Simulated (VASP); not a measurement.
## Cs2Na6TlBi: single point with PBE

Cs2Na6TlBi:

```
CELL_PARAMETERS angstrom
0.00000 5.25815 5.25815
5.25815 0.00000 5.25815
5.25815 5.25815 0.00000
ATOMIC_POSITIONS crystal
Tl 0.50000 0.50000 0.50000
Cs 0.25000 0.25000 0.25000
Cs 0.75000 0.75000 0.75000
Na 0.77000 0.23000 0.23000
Na 0.23000 0.77000 0.23000
Na 0.23000 0.77000 0.77000
Na 0.77000 0.23000 0.77000
Na 0.23000 0.23000 0.77000
Na 0.77000 0.77000 0.23000
Bi 0.00000 0.00000 0.00000
```

* Program: VASP 6.6.1
* Task: single point
* Functional: PBE
* Potentials or basis: VASP PAW PBE potentials, release 64 (Tl_d, Cs_sv, Na_pv, Bi_d)
* Cutoff: 520 eV
* k mesh: 3 × 3 × 3
* Occupations: fermi-dirac, width 0.1 eV
* Spin: no spin polarisation

```yaml
Pressure: 14.3 GPa
Largest_force: 3.215 eV/Å
Band_gap_on_the_k_mesh: zero (filled and empty bands touch)
```

Forces on the atoms (eV/Å):
```
Tl   0.000  0.000  0.000
Cs   0.000  0.000  0.000
Cs   0.000  0.000  0.000
Na   3.215  0.000  0.000
Na   0.000  3.215  0.000
Na  -3.215  0.000  0.000
Na   0.000 -3.215  0.000
Na   0.000  0.000  3.215
Na   0.000  0.000 -3.215
Bi   0.000  0.000  0.000
```

Levels at points of the mesh, in eV from the Fermi level:
```tsv
k point	band 40	band 41	band 42	band 43	band 44	band 45	band 46	band 47	band 48	band 49
(0.00, 0.00, 0.00)	-2.70	-2.70	-0.70	-0.15	-0.15	-0.15	0.49	0.49	1.58	1.58
```

Run time: 4.2 min on 1 thread of Intel(R) Xeon(R) Platinum 8488C (Sapphire Rapids) (shared host), peak memory 0.55 GiB.

Caveat: the cell stands under pressure; spin-orbit coupling is left out, which moves the levels of the heavy elements; forces of over 1 eV/Å act on the atoms, so gaps and moduli don't describe the material at rest.
